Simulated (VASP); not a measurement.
Here is a VASP 6.6.1 calculation.

The input INCAR:

```
  GGA = PS
  ISMEAR = 1
  SIGMA = 0.1
  LWAVE = F
  LCHARG = F
  ISIF = 2
  ISYM = 0
  PREC = Accurate
  LASPH = T
  LREAL = F
  ALGO = Normal
  EDIFF = 1E-6
  NELM = 120
  GGA_COMPAT = F
  ENCUT = 400
```

The input KPOINTS:

```
k-points
0
Gamma
  1 1 1
```

Contents of POSCAR:

```
Ag3Au
1.0
   -4.1190020000      4.1190020000      8.1952010400
    4.1190020000     -4.1190020000      8.1952010400
    4.1190020000      4.1190020000     -8.1952010400
Au Ag
8 24
Direct
    0.0104910000     -0.0034350000      0.0064980000
    0.0044160000      0.0022670000      0.5033370000
   -0.0034960000      0.5018820000     -0.0013190000
   -0.0004540000      0.4972480000      0.4962520000
    0.4972830000      0.0011820000     -0.0022190000
    0.4967390000      0.0024680000      0.4982990000
    0.4978350000      0.4975740000      0.0018660000
    0.5021290000      0.5010320000      0.5021170000
    0.2511050000      0.2542800000      0.0007960000
    0.2505680000      0.2557890000      0.5009000000
    0.2471800000      0.7498190000     -0.0003170000
    0.2513620000      0.7462490000      0.4935970000
    0.7430780000      0.2418900000     -0.0123870000
    0.7440590000      0.2447370000      0.4900320000
    0.7536900000      0.7441610000     -0.0010530000
    0.7519120000      0.7582770000      0.5093080000
    0.1185390000      0.3781850000      0.2479960000
    0.1348350000      0.3785140000      0.7593740000
    0.1285730000      0.8709640000      0.2517050000
    0.1228750000      0.8799540000      0.7480910000
    0.6262860000      0.3750760000      0.2473430000
    0.6240530000      0.3727500000      0.7494850000
    0.6215590000      0.8665700000      0.2421610000
    0.6239390000      0.8816250000      0.7530830000
    0.3718520000      0.1293780000      0.2545240000
    0.3782100000      0.1283100000      0.7520440000
    0.3746950000      0.6228340000      0.2472310000
    0.3709500000      0.6264490000      0.7481840000
    0.8715470000      0.1229560000      0.2452560000
    0.8686600000      0.1278840000      0.7487030000
    0.8718970000      0.6223760000      0.2404630000
    0.8667450000      0.6258320000      0.7386860000
```

Potentials or basis: VASP PAW PBE potentials, release 64 (Au, Ag).

The run is started by

```bash
$ cat potpaw_PBE.64/Au/POTCAR potpaw_PBE.64/Ag/POTCAR > POTCAR
$ mpirun -np 8 vasp_std > vasp.out
```

Predict the pressure.

-2.5 GPa.

What does it give for the largest force?

0.428 eV/Å.

Forces in eV/Å, atoms in the order of the input:
```
Au   0.159 -0.083 -0.118
Au   0.123  0.032 -0.100
Au  -0.252  0.169  0.082
Au   0.126  0.110 -0.070
Au   0.008  0.215 -0.189
Au  -0.187  0.140 -0.089
Au   0.050  0.250  0.334
Au   0.060  0.124 -0.103
Ag  -0.096 -0.031 -0.190
Ag   0.017 -0.120 -0.192
Ag  -0.109 -0.109  0.160
Ag   0.054  0.024 -0.090
Ag   0.225  0.192  0.179
Ag  -0.057  0.109  0.103
Ag   0.113 -0.334  0.166
Ag  -0.151 -0.170  0.138
Ag  -0.141  0.072  0.069
Ag  -0.082 -0.387 -0.162
Ag   0.096 -0.097  0.098
Ag  -0.059  0.057 -0.047
Ag   0.013  0.152 -0.051
Ag   0.118 -0.086  0.117
Ag   0.139  0.044  0.140
Ag  -0.207  0.153 -0.121
Ag  -0.177 -0.178  0.257
Ag  -0.078 -0.262 -0.200
Ag   0.162  0.024  0.017
Ag   0.036 -0.112  0.082
Ag   0.030  0.040  0.020
Ag  -0.155 -0.040  0.162
Ag   0.237 -0.020 -0.277
Ag  -0.017  0.124 -0.126
```

Caveat: the k points lie up to 0.85 Å⁻¹ apart; the cell differs from its parent crystal (atoms moved at random); the PAW data sets were made with another functional, which shifts forces and pressure a little.

Time and hardware: the PBEsol single point behind this (32 atoms in its input) took 49 s on 8 MPI ranks of AMD EPYC 7R13 (Zen 3). The host was shared, so the time is rough.
